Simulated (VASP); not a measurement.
A run of VASP 6.6.1 is set up as follows.

Contents of INCAR:

```
PREC = Accurate
ENCUT = 600
EDIFF = 1E-6
ISMEAR = 0
SIGMA = 0.2
LREAL = False
LASPH = True
NELM = 120
ALGO = Normal
ISIF = 2
LWAVE = False
LCHARG = True
GGA = PE
LELF = True
LVHAR = True
NBANDS = 36
GGA_COMPAT = False
```

The input KPOINTS:

```
regular mesh
0
Gamma
  5 5 3
```

POSCAR

```
Nb3Si2O
1.0
    4.4104267923      0.0000000000      0.0000000000
   -2.2052133961      3.8195416437      0.0000000000
    0.0000000000      0.0000000000      5.5902248215
Nb Si O
3 2 1
Direct
    0.6666666667      0.3333333333      0.4575652194
    0.6666666667      0.3333333333      0.9587030024
    0.0000000000      0.0000000000      0.1394365523
    0.3333333333      0.6666666667      0.2053488797
    0.3333333333      0.6666666667      0.7521542055
    0.0000000000      0.0000000000      0.4867921307
```

Potentials or basis: VASP PAW PBE potentials, release 64 (Nb_sv, Si, O).

Launch:

```console
$ cat potpaw_PBE.64/Nb_sv/POTCAR potpaw_PBE.64/Si/POTCAR potpaw_PBE.64/O/POTCAR > POTCAR
$ mpirun -np 1 vasp_std > vasp.out
```

Q: Estimate the band gap on the k mesh.

A: Zero (an odd number of electrons rules out a gap without spin polarisation).

Q: Predict the largest force.

A: 0.017 eV/Å.

Q: What does it give for the pressure?

A: 0.2 GPa.

Forces in eV/Å, atoms in the order of the input:
```
Nb   0.000  0.000 -0.011
Nb   0.000  0.000  0.017
Nb   0.000  0.000 -0.011
Si   0.000  0.000  0.007
Si   0.000  0.000 -0.006
O    0.000  0.000  0.004
```

Caveat: the k points lie up to 0.37 Å⁻¹ apart, too coarse for converged energies and pressures of a metal; an odd number of electrons without spin polarisation forces a metal; a magnetic or distorted state may lie lower.

The PBE single point behind this (6 atoms in its input) took 65 s of wall time on one MPI rank of Intel Xeon 8481C. The host was shared with other jobs, which can slow a run.
